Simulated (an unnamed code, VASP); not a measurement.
ZnInO in VASP and in the unnamed code

```
Zn In O
1.0
     3.83956    0.00000    0.00000
     0.00000    3.83956    0.00000
     0.00000    0.00000    8.52836
Zn In O
2 2 2
Direct
  0.00000 0.00000 0.00000
  0.50000 0.50000 0.00000
  0.00000 0.50000 0.37570
  0.50000 0.00000 0.62430
  0.00000 0.50000 0.92461
  0.50000 0.00000 0.07539
```

Change from the starting cell: species swapped into the ErTiSi type (P4/nmm, No. 129).

Alike in both runs: functional PBE; k mesh 4 × 4 × 4; occupations gaussian, width 0.1 eV; no spin polarisation.

The unnamed code relaxed the structure, and its values are those at the end. VASP's run is a single point on that final structure, the one shown.

|  | VASP | unnamed code |
| --- | --- | --- |
| version | VASP 6.6.1 | unnamed code |
| potentials or method | VASP PAW PBE potentials, release 64 (Zn, In_d, O) | scalar-relativistic, plane waves, PAW |
| plane-wave cutoff (eV) | 520 | 420 |
| valence electrons in the cell | 62 | 62 |

|  | VASP | unnamed code | unnamed code less VASP |
| --- | --- | --- | --- |
| gap on the k mesh at the Fermi level (eV) | none | none | - |
| pressure (GPa) | 0.5 | 0.1 | -0.38 |
| rms of the force components (eV/Å) | 0.026 | 0.007 | -0.0188 |

A gap of «none» marks a metal or a gap that the smearing closes. With one functional, cell and mesh, what is left measures potentials, basis and numerics.

The k mesh is coarse, so the values compare programs but aren't converged.

How long it took:

- unnamed code: 169 s of wall time on 1 thread of an Intel Xeon at 2.5 GHz (Skylake/Cascade Lake), started by `dft run input.yaml --threads 1 --pin off --max-ram 2560MiB --backend cpu --events-out ev --progress --plain --runs-dir out`.

Each run was timed once on a host shared with other jobs, which can slow it. The unnamed code's time covers its whole relaxation, of 14 steps. The unnamed code was a development build.
